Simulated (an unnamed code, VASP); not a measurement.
# Te3MoPt: VASP beside the unnamed code

The input INCAR:

```
SYSTEM = Te3MoPt
ALGO     = Fast           ! electronic algorithm
EDIFF    = 1E-7           ! SCF threshold, eV
EDIFFG   = -0.01          ! ionic threshold
ENCUT    = 600            ! plane-wave cutoff, eV
GGA      = PE             ! functional
IBRION   = 2              ! ionic algorithm
ISIF     = 3              ! what is computed and relaxed
ISMEAR   = 0              ! smearing method
ISPIN    = 2              ! spin polarisation
LASPH    = .True.         ! aspherical terms in the spheres
LCHARG   = .False.        ! write CHGCAR
LMAXMIX  = 4              ! l up to which the mixer works
LORBIT   = 11             ! projections on sites
LREAL    = .False.        ! projectors in reciprocal space
LWAVE    = .False.        ! write WAVECAR
MAGMOM   = 0 0 0 1.28 0   ! initial moments
NELM     = 150            ! most SCF steps
NSW      = 100            ! ionic steps
PREC     = Accurate       ! precision mode
SIGMA    = 0.1            ! smearing width, eV
```

File KPOINTS:

```
k-points
0
Gamma
  6 6 6
  0 0 0
```

The input POSCAR:

```
Te3MoPt
1.0
    3.1864122398      1.8396759644      3.8853322144
   -3.1864122398      1.8396759644      3.8853322144
    0.0000000000     -3.6793519288      3.8853322144
Te Mo Pt
3 1 1
Direct
    0.5000000000      0.5000000000      0.0000000000
    0.0000000000      0.5000000000      0.5000000000
    0.5000000000      0.0000000000      0.5000000000
    0.5000000000      0.5000000000      0.5000000000
    0.0000000000      0.0000000000      0.0000000000
```

Input for the unnamed code:

```yaml
crystal:
  lattice:
    - [3.1864122029, 1.8396759431, 3.8853322843]
    - [-3.1864122029, 1.8396759431, 3.8853322843]
    - [0.0, -3.6793518862, 3.8853322843]
  atoms:
    - { symbol: Te, position: [0.5, 0.5, 0.0] }
    - { symbol: Te, position: [0.0, 0.5, 0.5] }
    - { symbol: Te, position: [0.5, 0.0, 0.5] }
    - { symbol: Mo, position: [0.5, 0.5, 0.5], spin: 1.28 }
    - { symbol: Pt, position: [0.0, 0.0, 0.0] }
basis:
  ecutwfc: 420
kpoints:
  mp_grid: { grid: [6, 6, 6] }
hamiltonian:
  xc: pbe
scf:
  occupations: { method: gaussian, width: 0.1 }
output:
  forces: true
  stress: true
  eigenvalues: true
  populations: true
magnetization:
  spin_polarized: true
relax:
  adjacent_minimum: "off"
  f_tol: 0.01
  max_steps: 80
  cell: { stress_tol: 0.05 }
```

Alike in both runs: task relaxation of cell and atoms; functional PBE; k mesh 6 × 6 × 6; occupations gaussian, width 0.1 eV; collinear spin.

|  | VASP | unnamed code |
| --- | --- | --- |
| version | VASP 6.6.1 | unnamed code |
| potentials or method | VASP PAW PBE potentials, release 64 (Te, Mo_sv, Pt) | scalar-relativistic, plane waves, PAW |
| plane-wave cutoff (eV) | 600 | 420 |
| valence electrons in the cell | 42 | 80 |

VASP gave:

```
gap on the k mesh at the Fermi level, each at its own relaxed structure (eV)  : none
net moment per atom (μB)                                                      : 0.00
relaxed volume (Å³/atom)                                                      : 27.31
relaxed length of the cell vector where the two differ most in proportion (Å) : 5.349
```

Problem. Estimate the unnamed code's values.

Solution. gap on the k mesh at the Fermi level, each at its own relaxed structure (eV): none; net moment per atom (μB): 0.00; relaxed volume (Å³/atom): 27.36; relaxed length of the cell vector where the two differ most in proportion (Å): 5.352.

A gap of «none» marks a metal or a gap that the smearing closes. VASP's potentials hold 42 valence electrons a cell and the unnamed code's 80, so a difference there can come from the potentials and not from the codes. The unnamed code's warnings: seeded moment not kept.

Spin-orbit coupling is off throughout.

Cost of the runs:

|  | VASP | unnamed code |
| --- | --- | --- |
| wall time | not given | 104 s |
| run on | 1 core | 1 thread |
| processor | virtual AMD Turin | Intel Xeon Platinum 8375C (Ice Lake) |
| launch command | `mpirun -np 1 vasp_std > vasp.out` | `dft run input.yaml --threads 1 --pin off --max-ram 2560MiB --backend cpu --events-out ev --progress --plain --runs-dir out` |

Each run was timed once on a host shared with other jobs, which can slow it. The unnamed code's time covers its whole relaxation, of 3 steps. The unnamed code was a development build. These times show the scale of the cost.
